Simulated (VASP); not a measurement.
Here is a VASP 6.6.1 calculation.

Contents of INCAR:

```
SYSTEM = InW16S36
  PREC = Accurate
  ENCUT = 400
  EDIFF = 1E-6
  ISMEAR = -1
  SIGMA = 0.01
  LREAL = Auto
  LASPH = .TRUE.
  NELM = 200
  ALGO = Normal
  ISIF = 2
  LWAVE = .FALSE.
  LCHARG = .TRUE.
  ISPIN = 2
  MAGMOM = 0.019 0.019 0.019 0.019 0.019 0.019 0.019 0.019 0.019 0.019 0.019 0.019 0.019 0.019 0.019 0.019 0.019 0.019 0.019 0.019 0.019 0.019 0.019 0.019 0.019 0.019 0.019 0.019 0.019 0.019 0.019 0.019 0.019 0.019 0.019 0.019 0.019 0.019 0.019 0.019 0.019 0.019 0.019 0.019 0.019 0.019 0.019 0.019 0.019 0.019 0.019 0.019 0.019
  LORBIT = 11
  NUPDOWN = 1.0
  LMAXMIX = 4
  GGA = PE
  LELF = .TRUE.
  LVHAR = .TRUE.
  NBANDS = 262
  NELECT = 457.0
  GGA_COMPAT = .FALSE.
```

Contents of KPOINTS:

```
Automatic mesh
0
G
  1 1 1
  0 0 0
```

POSCAR

```
InW16S36
1.0
    9.3812494600     -0.0000000900      0.0000000000
   -4.6906246600      8.1244004000      0.0000000000
    0.0000000000      0.0000000000     12.1647637100
W In S
16 1 36
Direct
    0.1104919851      0.2230242136      0.2504267302
    0.1090878133      0.5557986790      0.2504449797
    0.2171563807      0.4537628426      0.7504167132
    0.1090906782      0.8899786635      0.2504337176
    0.2083094895      0.7684714824      0.7504500061
    0.4431251904      0.2237618717      0.2504292786
    0.5789014804      0.1262525235      0.7504617613
    0.4417922589      0.5576268791      0.2504313337
    0.4425062304      0.8894327808      0.2504370880
    0.5464715109      0.7798288781      0.7504446628
    0.7763597259      0.2224375930      0.2504468704
    0.8855984431      0.0999346462      0.7504148225
    0.7753954371      0.5563421111      0.2504189208
    0.8914828585      0.4308187568      0.7504483620
    0.7744648008      0.8887201165      0.2504302650
    0.8573539134      0.7469949508      0.7504631588
    0.2667586902      0.1153532541      0.7504911906
    0.1204355312      0.2220270939      0.6249476916
    0.2216997304      0.1120858125      0.1215120191
    0.1204183437      0.2220131852      0.8759184522
    0.2216999625      0.1120924591      0.3793523746
    0.1056163267      0.5554448067      0.6169883098
    0.2198808219      0.4447556548      0.1215604376
    0.1056457623      0.5553972955      0.8838764366
    0.2198898658      0.4447434693      0.3793141495
    0.0815099063      0.8645052757      0.6211108724
    0.2199177205      0.7785613348      0.1221273208
    0.0815144450      0.8644282238      0.8798720021
    0.2199150712      0.7785703201      0.3787585283
    0.5216742309      0.2916803617      0.6190818975
    0.5538951061      0.1120908627      0.1219690769
    0.5217172979      0.2916867621      0.8820207491
    0.5538785222      0.1120907396      0.3789129086
    0.4334096895      0.5570691763      0.6236377607
    0.5529214812      0.4466691535      0.1225091613
    0.4334102131      0.5570881316      0.8771768408
    0.5529309007      0.4466530293      0.3783517798
    0.4365274739      0.8980396928      0.6233121482
    0.5529595685      0.7788121878      0.1211553332
    0.4365323699      0.8980531092      0.8776083329
    0.5529567605      0.7788020947      0.3797141572
    0.7896439452      0.2143579816      0.6175637422
    0.8879429266      0.1112250794      0.1221070985
    0.7896727310      0.2143381647      0.8832922904
    0.8879552322      0.1112194175      0.3787695437
    0.7588840096      0.5250426934      0.6191811185
    0.8867006447      0.4448194207      0.1223931706
    0.7589686225      0.5250884814      0.8818191833
    0.8866940264      0.4448383760      0.3784857733
    0.7657590678      0.8755106492      0.6230808243
    0.8861895685      0.7781832220      0.1220714216
    0.7657866538      0.8755835162      0.8777936222
    0.8861736686      0.7781590971      0.3787894373
```

Potentials or basis: VASP PAW PBE potentials, release 64 (W_sv, In_d, S).

Run with:

```console
$ cat potpaw_PBE.64/W_sv/POTCAR potpaw_PBE.64/In_d/POTCAR potpaw_PBE.64/S/POTCAR > POTCAR
$ mpirun -np 1 vasp_gam > vasp.out
```

Q: Estimate the largest force.

A: 0.056 eV/Å.

Forces on the atoms (eV/Å):
```
W   -0.002  0.001  0.002
W    0.003 -0.004 -0.001
W    0.006 -0.007 -0.001
W    0.000  0.000  0.002
W   -0.011  0.009  0.003
W    0.001  0.003  0.000
W   -0.003 -0.017  0.002
W    0.002 -0.002  0.000
W    0.004  0.000  0.001
W    0.001  0.003  0.000
W   -0.002  0.000 -0.002
W    0.005  0.008 -0.001
W   -0.003 -0.004  0.002
W    0.001  0.001 -0.001
W   -0.003  0.000  0.001
W    0.001  0.008  0.005
In  -0.011 -0.004  0.001
S    0.006 -0.002 -0.014
S    0.000  0.000 -0.009
S    0.005  0.000  0.012
S    0.001  0.000  0.009
S    0.001  0.001 -0.007
S    0.001  0.000 -0.009
S    0.000  0.003  0.008
S    0.000  0.000  0.009
S    0.000  0.002 -0.015
S    0.000  0.001 -0.009
S   -0.003  0.001  0.011
S    0.000  0.001  0.008
S    0.022  0.051 -0.010
S    0.000  0.000 -0.012
S    0.027  0.048  0.004
S    0.000  0.000  0.011
S   -0.003 -0.002  0.005
S    0.000 -0.001 -0.009
S    0.000 -0.006  0.000
S    0.000  0.000  0.009
S   -0.002  0.001 -0.012
S   -0.001 -0.001 -0.011
S   -0.001 -0.002  0.010
S    0.000  0.000  0.010
S    0.000  0.000 -0.005
S    0.000  0.001 -0.010
S    0.001  0.002  0.009
S    0.000  0.000  0.009
S   -0.023 -0.044 -0.020
S    0.000  0.000 -0.009
S   -0.024 -0.048  0.014
S   -0.001  0.000  0.008
S    0.003  0.001 -0.008
S    0.000  0.000 -0.008
S    0.003 -0.002  0.008
S    0.000  0.000  0.009
```

Caveat: the k points lie up to 0.77 Å⁻¹ apart; the cell carries a net charge on a neutralising background, which shifts energy and pressure; the total moment is fixed, so each spin has its own Fermi level and the state may be an excited one.

Time and hardware: the PBE single point behind this (53 atoms in its input) took 29 min of wall time on one MPI rank of Intel Xeon 8259CL. The host was shared, so the time is rough.
